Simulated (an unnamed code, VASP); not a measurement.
**One calculation of CdSe, two programs**

The input POSCAR:

```
CdSe
1.0
    0.0000000000      3.0677809644      3.0677809644
    3.1545991657      0.0000000000      3.0677809644
    3.1545991657      3.0677809644      0.0000000000
Cd Se
1 1
Direct
    0.0000000000      0.0000000000      0.0000000000
    0.2500000000      0.2500000000      0.2500000000
```

File INCAR.step1:

```
SYSTEM = CdSe
  PREC = Accurate
  ENCUT = 520
  EDIFF = 1E-5
  ISMEAR = 0
  SIGMA = 0.01
  LREAL = .FALSE.
  LASPH = .TRUE.
  NELM = 80
  ALGO = Normal
  ISIF = 2
  LWAVE = .TRUE.
  LCHARG = .FALSE.
  GGA = PE
  NBANDS = 16
  KPAR = 2
```

File INCAR.step2:

```
SYSTEM = CdSe
  PREC = Accurate
  ENCUT = 520
  EDIFF = 1E-7
  ISMEAR = 0
  SIGMA = 0.01
  LREAL = .FALSE.
  LASPH = .TRUE.
  NELM = 80
  ALGO = Normal
  ISIF = 2
  LWAVE = .FALSE.
  LCHARG = .FALSE.
  GGA = PE
  LHFCALC = .TRUE.
  HFSCREEN = 0.2079
  PRECFOCK = Normal
  ISTART = 1
  NBANDS = 16
  KPAR = 2
```

Contents of KPOINTS:

```
regular mesh
0
G
  6 6 6
  0 0 0
```

Input for the unnamed code:

```yaml
crystal:
  lattice:
    - [0.0, 3.0677809644, 3.0677809644]
    - [3.1545991657, 0.0, 3.0677809644]
    - [3.1545991657, 3.0677809644, 0.0]
  atoms:
    - { symbol: Cd, position: [0.0, 0.0, 0.0] }
    - { symbol: Se, position: [0.25, 0.25, 0.25] }
kpoints:
  mp_grid: { grid: [6, 6, 6] }
  band_path:
    path:
      - [0.0, 0.0, 0.0]
      - [-0.5, -0.5, 0.0]
      - [-0.375, -0.375, 0.25]
      - [-0.375, 0.0, 0.375]
      - [0.0, 0.0, 0.5]
      - [-0.5, -0.25, 0.25]
    npoints: 1
hamiltonian:
  xc: hse06
scf:
  occupations: { method: fixed }
  n_extra_bands: 4
output:
  forces: true
  stress: true
  eigenvalues: true
```

Change from the starting cell: uniaxial_x strain +2.8%.

Alike in both runs: task single point; functional HSE06; k mesh 6 × 6 × 6; no spin polarisation.

```csv
,VASP,unnamed code
version,VASP 6.6.1,unnamed code
potentials or method,"VASP PAW PBE potentials, release 64 (Cd, Se)","plane waves, PAW"
plane-wave cutoff (eV),520,420
occupations,"gaussian, width 0.01 eV",fixed
valence electrons in the cell,18,36
```

|  | VASP | unnamed code | unnamed code less VASP |
| --- | --- | --- | --- |
| gap on the k mesh at the Fermi level (eV) | 1.38 | 1.38 | -0.002 |
| pressure (GPa) | -1.0 | -1.1 | -0.15 |
| traceless stress, the component that is largest in VASP (GPa) | -0.40 | -0.40 | -0.003 |

VASP's potentials hold 18 valence electrons a cell and the unnamed code's 36, so a difference there can come from the potentials and not from the codes. The unnamed code's warnings: stress exchange threshold loose, stress scf threshold loose.
